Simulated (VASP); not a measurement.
# P (Imma) in VASP: single point with PBEsol

Aim: the single point of P with PBEsol.

Program: VASP 6.6.1. These are calculated values, not measurements. Logs are shortened: lines on timing, memory, paths and dates and some standing lists are left out, and cuts for length are marked.

### 1 The cell of the first run

It takes space group Imma (No. 74, orthorhombic). Conventional cell: a = 3.383 Å, b = 5.030 Å, c = 3.718 Å, α = 90.00°, β = 90.00°, γ = 90.00°. Within 3.0 Å of P (site symmetry mm2) lie 6 P at 2.24 to 2.82 Å.

### 2 Single point, PBEsol

Input file INCAR:

```
SYSTEM = P
PREC = Accurate ; ENCUT = 520
EDIFF = 1E-6 ; ISMEAR = 0
SIGMA = 0.15 ; LREAL = .False.
LASPH = .True. ; NELM = 80
ALGO = Normal ; ISIF = 2
LWAVE = .False. ; LCHARG = .False.
GGA = PS ; NBANDS = 30
```

Input file KPOINTS:

```
Automatic mesh
0
Gamma
  10 10 10
  0 0 0
```

Input file POSCAR:

```
P
1.0
   -3.3830200862      0.0000000000     -3.7178882716
   -3.3830200862      0.0000000000      3.7178882716
    0.0000000000      5.0303300746      0.0000000000
P
8
Direct
    0.4733454450      0.5266545550      0.7500000000
    0.4733454450      0.0266545550      0.2500000000
    0.9733454450      0.0266545550      0.7500000000
    0.9733454450      0.5266545550      0.2500000000
    0.0266545550      0.4733454450      0.7500000000
    0.0266545550      0.9733454450      0.2500000000
    0.5266545550      0.9733454450      0.7500000000
    0.5266545550      0.4733454450      0.2500000000
```

Potentials or basis: VASP PAW PBE potentials, release 64 (P).

Started as:

```bash
$ cat potpaw_PBE.64/P/POTCAR > POTCAR
$ mpirun -np 1 vasp_std > vasp.out
```

OUTCAR:

```text
SYSTEM = P
   PREC = Accurate
   ENCUT = 520
   EDIFF = 1E-6
   ISMEAR = 0
   LREAL = .False.
   LASPH = .True.
   NELM = 80
   ISIF = 2
   GGA = PS

 ion  position               nearest neighbor table
   1  0.473  0.527  0.750-   5 2.24   7 2.24   8 2.55   8 2.55   5 2.82   7 2.82
   2  0.473  0.027  0.250-   6 2.24   8 2.24   7 2.55   7 2.55   6 2.82   8 2.82
   3  0.973  0.027  0.750-   5 2.24   7 2.24   6 2.55   6 2.55   7 2.82   5 2.82
   4  0.973  0.527  0.250-   6 2.24   8 2.24   5 2.55   5 2.55   8 2.82   6 2.82
   5  0.027  0.473  0.750-   1 2.24   3 2.24   4 2.55   4 2.55   3 2.82   1 2.82
   6  0.027  0.973  0.250-   2 2.24   4 2.24   3 2.55   3 2.55   4 2.82   2 2.82
   7  0.527  0.973  0.750-   1 2.24   3 2.24   2 2.55   2 2.55   1 2.82   3 2.82
   8  0.527  0.473  0.250-   2 2.24   4 2.24   1 2.55   1 2.55   2 2.82   4 2.82

  LATTYP: Found a base centered orthorhombic cell.
 ALAT       =     6.7660401724
 B/A-ratio  =     1.0989849829
 C/A-ratio  =     0.7434673674

  Lattice vectors:

 A1 = (  -3.3830200862,   0.0000000000,  -3.7178882716)
 A2 = (  -3.3830200862,   0.0000000000,   3.7178882716)
 A3 = (   0.0000000000,   5.0303300746,   0.0000000000)

Analysis of symmetry for initial positions (statically):
=====================================================================
 Subroutine PRICEL returns following result:

  LATTYP: Found a body centered orthorhombic cell.
 ALAT       =     3.3830200862
 B/A-ratio  =     1.0989849829
 C/A-ratio  =     1.4869347348

  Lattice vectors:

 A1 = (   1.6915100431,  -2.5151650373,  -1.8589441358)
 A2 = (  -1.6915100431,  -2.5151650373,   1.8589441358)
 A3 = (  -1.6915100431,   2.5151650373,  -1.8589441358)

   4 primitive cells build up your supercell.

 Routine SETGRP: Setting up the symmetry group for a
 base centered orthorhombic supercell.

 Subroutine GETGRP returns: Found  8 space group operations
 (whereof  4 operations were pure point group operations)
 out of a pool of  8 trial point group operations.

The static configuration has the point symmetry C_2h.
 The point group associated with its full space group is D_2h.

Analysis of symmetry for dynamics (positions and initial velocities):
=====================================================================
 Subroutine PRICEL returns following result:

  LATTYP: Found a body centered orthorhombic cell.
 ALAT       =     3.3830200862
 B/A-ratio  =     1.0989849829
[... 117 lines left out ...]
   NELM   =     80;   NELMIN=  2; NELMDL= -5     # of ELM steps
   EDIFF  = 0.1E-05   stopping-criterion for ELM
   LREAL  =      F    real-space projection
   EDIFFG = 0.1E-04   stopping-criterion for IOM
   NSW    =      0    number of steps for IOM
   IBRION =     -1    ionic relax: 0-MD 1-quasi-New 2-CG
   NFREE  =      0    steps in history (QN), initial steepest desc. (CG)
   ISIF   =      2    stress and relaxation
   ISYM   =      2    0-nonsym 1-usesym 2-fastsym
   POTIM  = 0.5000    time-step for ionic-motion
   TEBEG  =    0.0;   TEEND  =   0.0 temperature during run
   PSTRESS=    0.0 pullay stress
   NELECT =      40.0000    total number of electrons
   NUPDOWN=      -1.0000    fix difference up-down
   EMIN   =  10.00;   EMAX   =-10.00  energy-range for DOS
   EFERMI =   0.00;   METHOD = LEGACY
   ISMEAR =     0;   SIGMA  =   0.15  broadening in eV -4-tet -1-fermi 0-gaus
   EFERMI_NEDOS =   21; number of points for ismear=-14 and -15
   IALGO  =     38    algorithm
   IMIX   =      4    mixing-type and parameters
     AMIX     =   0.40;   BMIX     =  1.00
     AMIX_MAG =   1.60;   BMIX_MAG =  1.00
  volume/ion in A,a.u.               =      15.82       106.74
  Fermi-wavevector in a.u.,A,eV,Ry     =   1.115199  2.107421 16.921141  1.243669
  Thomas-Fermi vector in A             =   2.251801
   LORBIT       =      0    0 simple, 1 ext, 2 COOP (PROOUT), +10 PAW based schemes
   GGA     = PS    functional components
   LHFCALC =     F    Hartree Fock is set to
   AEXX    =    0.0000 exact exchange contribution
   IVDW    =     0    specifies the selected vdW correction
   LEPSILON=     F    determine dielectric tensor
   LRPA    =     F    only Hartree local field effects (RPA)
 non-spin polarized calculation
 Gauss-broadening in eV      SIGMA  =   0.15
  energy-cutoff  :      520.00
  volume of cell :      126.54
 maximum number of plane-waves:      3435
 NGX is ok and might be reduce to    40

 number of electron      39.9999992 magnetization

 Free energy of the ion-electron system (eV)
  ---------------------------------------------------
  ext. energy  EPLUGINS =         0.00000000
  ---------------------------------------------------
  free energy    TOTEN  =       -46.19188697 eV

  energy without entropy =      -46.17982454  energy(sigma->0) =      -46.18585576

 E-fermi :   8.9646     XC(G=0): -10.9674

 val. band max:        8.9367676045   @ k =  -0.1000   0.1000   0.5000
 cond. band min:       8.9660101604   @ k =   0.1000   0.1000   0.3000
 fundamental gap:      0.0292425559
 Fermi energy:         8.9645543585

 k-point     1 :       0.0000    0.0000    0.0000
  band No.  band energies     occupation
      1      -7.4845      2.00000
      2      -4.0492      2.00000
      3      -3.4658      2.00000
      4      -3.4658      2.00000
      5      -1.2210      2.00000
      6      -1.2210      2.00000
[... 781 lines left out ...]
     29      13.1039      0.00000
     30      13.2774      0.00000

 [... further k-points ...]
[... 5 lines left out ...]
  --------------------------------------------------------------------------------------
  -------------------------------------------------------------------------------------
  Total        0.0241751     -1.2346026     -0.5990642      0.0000000     -0.0000000      0.0000000
  in kB        0.3060912    -15.6318507     -7.5850165      0.0000000     -0.0000000      0.0000000
  external PRESSURE =      -7.6369253 kB  Pullay stress =       0.0000000 kB

 VOLUME and BASIS-vectors are now :
 -----------------------------------------------------------------------------
  energy-cutoff  :      520.00
  volume of cell :      126.54
      direct lattice vectors                 reciprocal lattice vectors
    -3.383020086  0.000000000 -3.717888272    -0.147796935  0.000000000 -0.134484945
    -3.383020086  0.000000000  3.717888272    -0.147796935  0.000000000  0.134484945
     0.000000000  5.030330075  0.000000000     0.000000000  0.198794112  0.000000000

 POSITION                                       TOTAL-FORCE (eV/Angst)
 -----------------------------------------------------------------------------------
     -3.38302      3.77275      0.19820         0.000000     -0.000000     -0.375360
     -1.69151      1.25758     -1.66075         0.000000     -0.000000     -0.375360
     -3.38302      3.77275     -3.51969         0.000000      0.000000     -0.375360
     -5.07453      1.25758     -1.66075         0.000000      0.000000     -0.375360
     -1.69151      3.77275      1.66075         0.000000     -0.000000      0.375360
     -3.38302      1.25758      3.51969         0.000000     -0.000000      0.375360
     -5.07453      3.77275      1.66075         0.000000     -0.000000      0.375360
     -3.38302      1.25758     -0.19820         0.000000      0.000000      0.375360
 -----------------------------------------------------------------------------------
    total drift:                               -0.000000      0.000000      0.000000

  FREE ENERGIE OF THE ION-ELECTRON SYSTEM (eV)
  ---------------------------------------------------
  free  energy   TOTEN  =       -46.1918869725 eV

  energy  without entropy=      -46.1798245400  energy(sigma->0) =      -46.18585576
```

stdout:

```text
POSCAR found type information on POSCAR P
 POSCAR found :  1 types and       8 ions
 scaLAPACK will be used
 -----------------------------------------------------------------------------
|                                                                             |
|                                                                             |
|     You enforced a specific xc type in the INCAR file but a different       |
|     I HOPE YOU KNOW WHAT YOU ARE DOING!                                     |
|                                                                             |
 -----------------------------------------------------------------------------

 LDA part: xc-table for (Slater+PW92), standard interpolation
 POSCAR, INCAR and KPOINTS ok, starting setup
 FFT: planning ... GRIDC
 FFT: planning ... GRID_SOFT
 FFT: planning ... GRID
 WAVECAR not read
 entering main loop
```

Run time: 13 min. Hardware: 1 thread of AMD EPYC (Zen 3), shared host; peak memory 0.52 GiB.

Results:

- Free energy: -46.1919 eV
- Pressure: -0.8 GPa
- Largest force: 0.375 eV/Å
- Band gap on the k mesh: zero (bands 20 and 21 overlap by 1.20 eV)

Forces on the atoms (eV/Å):
```
P    0.000  0.000 -0.375
P    0.000  0.000 -0.375
P    0.000  0.000 -0.375
P    0.000  0.000 -0.375
P    0.000  0.000  0.375
P    0.000  0.000  0.375
P    0.000  0.000  0.375
P    0.000  0.000  0.375
```

Stress tensor (GPa, compression positive):
```
 0.03  0.00  0.00
 0.00 -1.56  0.00
 0.00  0.00 -0.76
```

Caveat: the PAW data sets were made with another functional, which shifts forces and pressure a little.

The gap in the log of VASP goes by the Fermi energy; the results here count the filled bands.